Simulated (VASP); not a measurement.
# GePt (Pnma) in VASP: further runs

The runs below take GePt through single point, with PBE.

Program: VASP 6.6.1. These are calculated values, not measurements. Logs are shortened: lines on timing, memory, paths and dates and some standing lists are left out, and cuts for length are marked.

## (1) The cell of the first run

The structure is orthorhombic, space group Pnma (No. 62). The conventional cell has a = 5.827 Å, b = 3.745 Å, c = 6.191 Å, α = 90.00°, β = 90.00°, γ = 90.00°. Ge (site symmetry m) has 6 Pt at 2.51 to 2.70 Å and 2 Ge at 3.07 Å within 3.3 Å. Pt (site symmetry m) has 6 Ge at 2.51 to 2.70 Å and 4 Pt at 3.00 to 3.04 Å within 3.3 Å.

## (2) Single point, PBE

INCAR reads:

```
PREC = Accurate ; ENCUT = 520
EDIFF = 1E-6 ; ISMEAR = 0
SIGMA = 0.1 ; LREAL = False
LASPH = True ; NELM = 80
ALGO = Normal ; ISIF = 2
LWAVE = False ; LCHARG = False
GGA = PE ; NBANDS = 58
```

KPOINTS reads:

```
regular mesh
0
Gamma
  6 10 6
```

POSCAR reads:

```
GePt
1.0
    5.8271351399      0.0000000000      0.0000000000
    0.0000000000      3.7445187607      0.0000000000
    0.0000000000      0.0000000000      6.1905450806
Ge Pt
4 4
Direct
    0.8132301620      0.7500000000      0.5874912869
    0.1867698380      0.2500000000      0.4125087131
    0.6867698380      0.2500000000      0.0874912869
    0.3132301620      0.7500000000      0.9125087131
    1.0017840212      0.7500000000      0.1930138335
   -0.0017840212      0.2500000000      0.8069861665
    0.4982159788      0.2500000000      0.6930138335
    0.5017840212      0.7500000000      0.3069861665
```

Potentials or basis: VASP PAW PBE potentials, release 64 (Ge_d, Pt).

On the command line:

```console
> cat potpaw_PBE.64/Ge_d/POTCAR potpaw_PBE.64/Pt/POTCAR > POTCAR
> mpirun -np 1 vasp_std > vasp.out
```

OUTCAR:

```text
PREC = Accurate
   ENCUT = 520
   EDIFF = 1E-6
   ISMEAR = 0
   LREAL = False
   LASPH = True
   NELM = 80
   ISIF = 2
   GGA = PE

 ion  position               nearest neighbor table
   1  0.813  0.750  0.587-   8 2.51   6 2.55   6 2.55   5 2.68   7 2.70   7 2.70
   2  0.187  0.250  0.413-   7 2.51   5 2.55   5 2.55   6 2.68   8 2.70   8 2.70
   3  0.687  0.250  0.087-   6 2.51   8 2.55   8 2.55   7 2.68   5 2.70   5 2.70
   4  0.313  0.750  0.913-   5 2.51   7 2.55   7 2.55   8 2.68   6 2.70   6 2.70
   5  0.002  0.750  0.193-   4 2.51   2 2.55   2 2.55   1 2.68   3 2.70   3 2.70   8 3.00   8 3.00
                             6 3.04   6 3.04
   6  0.998  0.250  0.807-   3 2.51   1 2.55   1 2.55   2 2.68   4 2.70   4 2.70   7 3.00   7 3.00
                             5 3.04   5 3.04
   7  0.498  0.250  0.693-   2 2.51   4 2.55   4 2.55   3 2.68   1 2.70   1 2.70   6 3.00   6 3.00
                             8 3.04   8 3.04
   8  0.502  0.750  0.307-   1 2.51   3 2.55   3 2.55   4 2.68   2 2.70   2 2.70   5 3.00   5 3.00
                             7 3.04   7 3.04

  LATTYP: Found a simple orthorhombic cell.
 ALAT       =     3.7445187607
 B/A-ratio  =     1.5561773120
 C/A-ratio  =     1.6532284857

  Lattice vectors:

 A1 = (   0.0000000000,  -3.7445187607,   0.0000000000)
 A2 = (   5.8271351399,   0.0000000000,   0.0000000000)
 A3 = (   0.0000000000,   0.0000000000,   6.1905450806)

Analysis of symmetry for initial positions (statically):
=====================================================================
 Subroutine PRICEL returns:
 Original cell was already a primitive cell.

 Routine SETGRP: Setting up the symmetry group for a
 simple orthorhombic supercell.

 Subroutine GETGRP returns: Found  8 space group operations
 (whereof  2 operations were pure point group operations)
 out of a pool of  8 trial point group operations.

The static configuration has the point symmetry S_2 .
 The point group associated with its full space group is D_2h.

Analysis of symmetry for dynamics (positions and initial velocities):
=====================================================================
 Subroutine PRICEL returns:
 Original cell was already a primitive cell.

 Routine SETGRP: Setting up the symmetry group for a
 simple orthorhombic supercell.

 Subroutine GETGRP returns: Found  8 space group operations
 (whereof  2 operations were pure point group operations)
 out of a pool of  8 trial point group operations.

[... 119 lines left out ...]
   ISIF   =      2    stress and relaxation
   ISYM   =      2    0-nonsym 1-usesym 2-fastsym
   POTIM  = 0.5000    time-step for ionic-motion
   TEBEG  =    0.0;   TEEND  =   0.0 temperature during run
   PSTRESS=    0.0 pullay stress
   NELECT =      96.0000    total number of electrons
   NUPDOWN=      -1.0000    fix difference up-down
   EMIN   =  10.00;   EMAX   =-10.00  energy-range for DOS
   EFERMI =   0.00;   METHOD = LEGACY
   ISMEAR =     0;   SIGMA  =   0.10  broadening in eV -4-tet -1-fermi 0-gaus
   EFERMI_NEDOS =   21; number of points for ismear=-14 and -15
   IALGO  =     38    algorithm
   IMIX   =      4    mixing-type and parameters
     AMIX     =   0.40;   BMIX     =  1.00
     AMIX_MAG =   1.60;   BMIX_MAG =  1.00
  volume/ion in A,a.u.               =      16.88       113.94
  Fermi-wavevector in a.u.,A,eV,Ry     =   1.460961  2.760816 29.040365  2.134407
  Thomas-Fermi vector in A             =   2.577349
   LORBIT       =      0    0 simple, 1 ext, 2 COOP (PROOUT), +10 PAW based schemes
   GGA     = PE    functional components
   LHFCALC =     F    Hartree Fock is set to
   AEXX    =    0.0000 exact exchange contribution
   IVDW    =     0    specifies the selected vdW correction
   LEPSILON=     F    determine dielectric tensor
   LRPA    =     F    only Hartree local field effects (RPA)
 non-spin polarized calculation
 Gauss-broadening in eV      SIGMA  =   0.10
  energy-cutoff  :      520.00
  volume of cell :      135.08
 maximum number of plane-waves:      3676
 NGX is ok and might be reduce to    48

 number of electron      95.9999964 magnetization

 Free energy of the ion-electron system (eV)
  ---------------------------------------------------
  ext. energy  EPLUGINS =         0.00000000
  ---------------------------------------------------
  free energy    TOTEN  =       -46.18572486 eV

  energy without entropy =      -46.17489408  energy(sigma->0) =      -46.18030947

 E-fermi :   9.0885     XC(G=0): -12.2104

 val. band max:        9.0709025451   @ k =   0.1667   0.5000   0.1667
 cond. band min:       9.1012488093   @ k =   0.5000   0.2000   0.3333
 fundamental gap:      0.0303462642
 Fermi energy:         9.0885359655

 k-point     1 :       0.0000    0.0000    0.0000
  band No.  band energies     occupation
      1     -16.0291      2.00000
      2     -16.0221      2.00000
      3     -16.0221      2.00000
      4     -16.0191      2.00000
      5     -16.0087      2.00000
      6     -15.9987      2.00000
[... 1453 lines left out ...]
     57      15.3378      0.00000
     58      15.3378      0.00000

 [... further k-points ...]

------------------------ aborting loop because EDIFF is reached ----------------------------------------

  FORCE on cell =-STRESS in cart. coord.  units (eV):
  Direction    XX          YY          ZZ          XY          YZ          ZX
  --------------------------------------------------------------------------------------
  -------------------------------------------------------------------------------------
  Total       -0.0097224     -0.0432628     -0.0397117      0.0000000      0.0000000      0.0000000
  in kB       -0.1153201     -0.5131508     -0.4710308      0.0000000      0.0000000      0.0000000
  external PRESSURE =      -0.3665006 kB  Pullay stress =       0.0000000 kB

 VOLUME and BASIS-vectors are now :
 -----------------------------------------------------------------------------
  energy-cutoff  :      520.00
  volume of cell :      135.08
      direct lattice vectors                 reciprocal lattice vectors
     5.827135140  0.000000000  0.000000000     0.171610916  0.000000000  0.000000000
     0.000000000  3.744518761  0.000000000     0.000000000  0.267057014  0.000000000
     0.000000000  0.000000000  6.190545081     0.000000000  0.000000000  0.161536664

 POSITION                                       TOTAL-FORCE (eV/Angst)
 -----------------------------------------------------------------------------------
      4.73880      2.80839      3.63689         0.000573      0.000000      0.001321
      1.08833      0.93613      2.55365        -0.000573     -0.000000     -0.001321
      4.00190      0.93613      0.54162        -0.000573      0.000000      0.001321
      1.82523      2.80839      5.64893         0.000573     -0.000000     -0.001321
      0.01040      2.80839      1.19486        -0.004008     -0.000000     -0.001758
      5.81674      0.93613      4.99568         0.004008      0.000000      0.001758
      2.90317      0.93613      4.29013         0.004008     -0.000000     -0.001758
      2.92396      2.80839      1.90041        -0.004008      0.000000      0.001758
 -----------------------------------------------------------------------------------
    total drift:                                0.000000     -0.000000      0.000000

  FREE ENERGIE OF THE ION-ELECTRON SYSTEM (eV)
  ---------------------------------------------------
  free  energy   TOTEN  =       -46.1857248583 eV

  energy  without entropy=      -46.1748940759  energy(sigma->0) =      -46.18030947
```

stdout:

```text
POSCAR found type information on POSCAR GePt
 POSCAR found :  2 types and       8 ions
 scaLAPACK will be used
 LDA part: xc-table for (Slater+PW92), standard interpolation
 POSCAR, INCAR and KPOINTS ok, starting setup
 FFT: planning ... GRIDC
 FFT: planning ... GRID_SOFT
 FFT: planning ... GRID
 WAVECAR not read
 entering main loop
```

Run time: 12 min. Hardware: 1 thread of AMD EPYC (Zen 4), shared host; peak memory 0.61 GiB.

Results:

```
Free energy            : -46.1857 eV
Pressure               : 0.0 GPa
Largest force          : 0.004 eV/Å
Band gap on the k mesh : zero (bands 48 and 49 overlap by 1.36 eV)
```

Forces in eV/Å, atoms in the order of the input:
```
Ge   0.001  0.000  0.001
Ge  -0.001  0.000 -0.001
Ge  -0.001  0.000  0.001
Ge   0.001  0.000 -0.001
Pt  -0.004  0.000 -0.002
Pt   0.004  0.000  0.002
Pt   0.004  0.000 -0.002
Pt  -0.004  0.000  0.002
```

Caveat: spin-orbit coupling is left out, which moves the levels of the heavy elements.

## (3) Single point, PBE

INCAR reads:

```
ALGO     = Fast           # electronic algorithm
EDIFF    = 1E-7           # SCF threshold, eV
ENCUT    = 520            # plane-wave cutoff, eV
GGA      = PE             # functional
ISIF     = 2              # what is computed and relaxed
ISMEAR   = 0              # smearing method
LASPH    = T              # aspherical terms in the spheres
LCHARG   = F              # write CHGCAR
LREAL    = F              # projectors in reciprocal space
LWAVE    = F              # write WAVECAR
NBANDS   = 58             # bands
NELM     = 100            # most SCF steps
PREC     = Accurate       # precision mode
SIGMA    = 0.1            # smearing width, eV
```

KPOINTS reads:

```
k-points
0
Gamma
  6 6 9
```

POSCAR reads:

```
GePt
1.0
    5.8271351399      0.0000000000      0.0000000000
    0.0000000000      6.1905450806      0.0000000000
    0.0000000000      0.0000000000      3.7445187607
Ge Pt
4 4
Direct
    0.1867698380      0.5874912869      0.7500000000
    0.8132301620      0.4125087131      0.2500000000
    0.3132301620      0.0874912869      0.2500000000
    0.6867698380      0.9125087131      0.7500000000
   -0.0017840212      0.1930138335      0.7500000000
    1.0017840212      0.8069861665      0.2500000000
    0.5017840212      0.6930138335      0.2500000000
    0.4982159788      0.3069861665      0.7500000000
```

Potentials or basis: VASP PAW PBE potentials, release 64 (Ge_d, Pt).

On the command line:

```console
> cat potpaw_PBE.64/Ge_d/POTCAR potpaw_PBE.64/Pt/POTCAR > POTCAR
> mpirun -np 1 vasp_std > vasp.out
```

Wall time 19 min (1 thread of Oxide Virtual Turin-like, shared host); peak memory 0.53 GiB.

Results (log left out):

* Free energy: -46.1788 eV
* Pressure: -0.1 GPa
* Largest force: 0.015 eV/Å
* Band gap on the k mesh: zero (bands 48 and 49 overlap by 1.46 eV)

Forces on the atoms (eV/Å):
```
Ge   0.004  0.009  0.000
Ge  -0.004 -0.009  0.000
Ge  -0.004  0.009  0.000
Ge   0.004 -0.009  0.000
Pt  -0.004 -0.014  0.000
Pt   0.004  0.014  0.000
Pt   0.004 -0.014  0.000
Pt  -0.004  0.014  0.000
```

Stress tensor (GPa, compression positive):
```
-0.08  0.00  0.00
 0.00 -0.13  0.00
 0.00  0.00 -0.01
```

Levels at points of the mesh, in eV from the Fermi level:
| k point | band 44 | band 45 | band 46 | band 47 | band 48 | band 49 | band 50 | band 51 | band 52 | band 53 |
| --- | --- | --- | --- | --- | --- | --- | --- | --- | --- | --- |
| (0.00, 0.00, 0.00) | -2.55 | -2.36 | -1.37 | -1.27 | -0.90 | 0.66 | 0.78 | 2.97 | 3.21 | 3.34 |
| (0.50, 0.00, 0.00) | -2.55 | -2.36 | -2.36 | -0.03 | -0.03 | 1.37 | 1.37 | 2.25 | 2.25 | 4.02 |
| (0.00, 0.50, 0.00) | -2.73 | -1.75 | -1.75 | -0.02 | -0.02 | 1.11 | 1.11 | 1.81 | 1.81 | 4.07 |
| (0.50, 0.50, 0.00) | -2.75 | -1.30 | -1.30 | 0.71 | 0.71 | 1.71 | 1.71 | 2.63 | 2.63 | 2.65 |

Caveat: spin-orbit coupling is left out, which moves the levels of the heavy elements.

The gap in the log of VASP goes by the Fermi energy; the results here count the filled bands.